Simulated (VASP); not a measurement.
BN: single point with r2SCAN

The system is BN.

```
CELL_PARAMETERS angstrom
2.50399 0.00000 0.00000
-1.25200 2.16852 0.00000
0.00000 0.00000 6.66120
ATOMIC_POSITIONS crystal
B 0.31997 0.65688 0.25000
B 0.68003 0.34312 0.75000
N 0.34668 0.67643 0.75000
N 0.65332 0.32357 0.25000
```

| Item | Value |
| --- | --- |
| Program | VASP 6.6.1 |
| Task | single point |
| Functional | r2SCAN |
| Potentials or basis | VASP PAW PBE potentials, release 64 (B, N) |
| Cutoff | 520 eV |
| k mesh | 12 × 12 × 4 |
| Occupations | gaussian, width 0.05 eV |
| Spin | no spin polarisation |
| Dipole correction | no |
| Further INCAR settings | ALGO = Normal; EDIFF = 1e-06; NBANDS = 16 |

```yaml
Pressure: -0.2 GPa
Largest_force: 0.003 eV/Å
Band_gap_on_the_k_mesh: 4.75 eV (least direct gap 5.17 eV)
```

Forces on the atoms (eV/Å):
```
B    0.002  0.002  0.000
B   -0.002 -0.002  0.000
N   -0.002 -0.003  0.000
N    0.002  0.003  0.000
```

Stress tensor (GPa, compression positive):
```
-0.65 -0.03  0.00
-0.03 -0.59  0.00
 0.00  0.00  0.57
```

Levels at points of the mesh, in eV from the valence-band top:
```
           k point  band 6  band 7  band 8  band 9  band 10  band 11
(0.00, 0.00, 0.00)   -1.37   -1.33   -1.33    5.60    11.02    12.28
(0.50, 0.00, 0.00)   -4.24   -1.48   -0.41    4.75     6.39    10.19
(0.00, 0.50, 0.00)   -4.24   -1.43   -0.49    4.94     6.23    10.19
(0.50, 0.50, 0.00)   -4.24   -1.45   -0.47    4.89     6.28    10.19
(0.00, 0.00, 0.50)   -1.35   -1.35   -1.35    8.08     8.08    12.34
(0.50, 0.00, 0.50)   -4.27   -0.93   -0.93    5.33     5.33    10.61
(0.00, 0.50, 0.50)   -4.27   -0.93   -0.93    5.33     5.33    10.62
(0.50, 0.50, 0.50)   -4.27   -0.93   -0.93    5.33     5.33    10.62
```

It took 3.6 min on 1 thread of AMD EPYC 9R45 96-Core Processor (Zen 5), with other jobs on the host, peak memory 0.2 GiB.

Caveat: the PAW data sets were made with another functional, which shifts forces and pressure a little. A k mesh can miss the band edges.
